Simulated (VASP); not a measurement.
The system is LaTiH3.

```
CELL_PARAMETERS angstrom
4.00931 0.00000 0.00000
0.00000 2.85617 2.85957
0.00000 -2.85617 2.85957
ATOMIC_POSITIONS crystal
La 0.50000 0.53100 0.53100
Ti 0.00000 0.00000 0.00000
H 0.50000 0.51800 0.03800
H 0.50000 0.03800 0.51800
H 0.00000 0.52000 0.52000
```

The cell was generated, and may not be a known phase.

| Property | Result |
| --- | --- |
| Program | VASP 6.6.1 |
| Task | relaxation of cell and atoms |
| Functional | PBE |
| Potentials or basis | VASP PAW PBE potentials, release 64 (La, Ti_sv, H) |
| Cutoff | 600 eV |
| k mesh | 4 × 4 × 4 |
| Occupations | gaussian, width 0.1 eV |
| Spin | no spin polarisation |

At the start: pressure 12.7 GPa; volume 13.10 Å³/atom.

Problem. Where does the relaxation end?

Solution. Over 73 steps the energy falls by 723.9 meV/atom and the volume is 13.25 Å³/atom (+1.1 %); space group Amm2 (No. 38, to 0.1 Å) before and after.

Step by step:
```
step  energy change (eV)  largest force (eV/Å)  pressure (GPa)  volume (Å³)
   1              0.0000                0.4656           12.74        65.49
   3             -0.4636                0.4722           -0.12        78.91
   5             -0.4719                0.1448           -0.13        78.88
   7             -0.4770                0.1871           -0.13        78.85
   9             -0.5157                0.3612            0.19        78.06
  11             -0.5415                0.8447            0.36        76.98
  13             -0.5562                0.9707            0.24        76.82
  15             -0.5927                1.4308           -0.50        76.14
  17             -0.7587                1.9294           -1.85        75.01
  19             -1.0433                2.6966           -4.19        72.24
  21             -1.0379                5.2712            5.23        62.98
  23             -1.4813                2.2836            0.55        64.95
  25             -1.5370                2.1061           -1.26        66.16
  27             -2.0196                3.8667            4.50        62.85
  29             -2.6463                2.7928            5.35        62.37
  31             -2.7636                2.1614            7.39        62.00
  33             -3.0753                1.1228           -0.18        66.03
  35             -3.2970                0.7232           -0.94        67.46
  37             -3.4153                0.3515           -1.44        69.48
  39             -3.4394                0.2641            0.51        67.72
  41             -3.4641                0.2744           -0.07        68.51
  43             -3.4687                0.4483           -0.33        69.08
  45             -3.4855                0.1662           -0.05        69.30
  47             -3.4896                0.2364            0.18        69.46
  49             -3.5041                0.2386           -0.23        69.97
  51             -3.5231                0.0972           -0.47        70.13
  53             -3.5334                0.1586            0.50        68.79
  55             -3.5520                0.4855            3.49        64.26
  57             -3.5582                0.5052            3.47        64.04
  59             -3.5674                0.6313            3.55        63.04
  61             -3.5755                0.5319            3.21        63.51
  63             -3.6105                0.1702            1.14        65.06
  65             -3.6144                0.1860            0.17        65.89
  67             -3.6144                0.1668            0.30        65.76
  69             -3.6169                0.0560            0.02        66.05
  71             -3.6173                0.0474           -0.14        66.22
  73             -3.6196                0.0190           -0.15        66.23
```

Final structure:
```xyz
5
Lattice="3.3675 0.0000 0.0000 0.0000 3.2200 3.0539 0.0000 -3.2200 3.0539" Properties=species:S:1:pos:R:3 pbc="T T T"
La    1.6837    0.0000    2.0384
Ti    0.0000    0.0000    5.2603
H     1.6837    2.2718    2.5586
H     1.6837   -2.2718    2.5586
H     0.0000    0.0000    3.5073
```

Caveat: the k points lie up to 0.47 Å⁻¹ apart in the final cell, too coarse for converged energies and pressures of a metal; a cell axis changed by over 15 % at a fixed basis, so the end point is rough.

The PBE cell relaxation behind this (5 atoms in its input) took 17 min (wall time) on one MPI rank of AMD EPYC 9R45 (Zen 5). The command was `mpirun -np 1 vasp_std > vasp.out`. The host was shared, so the time is rough.
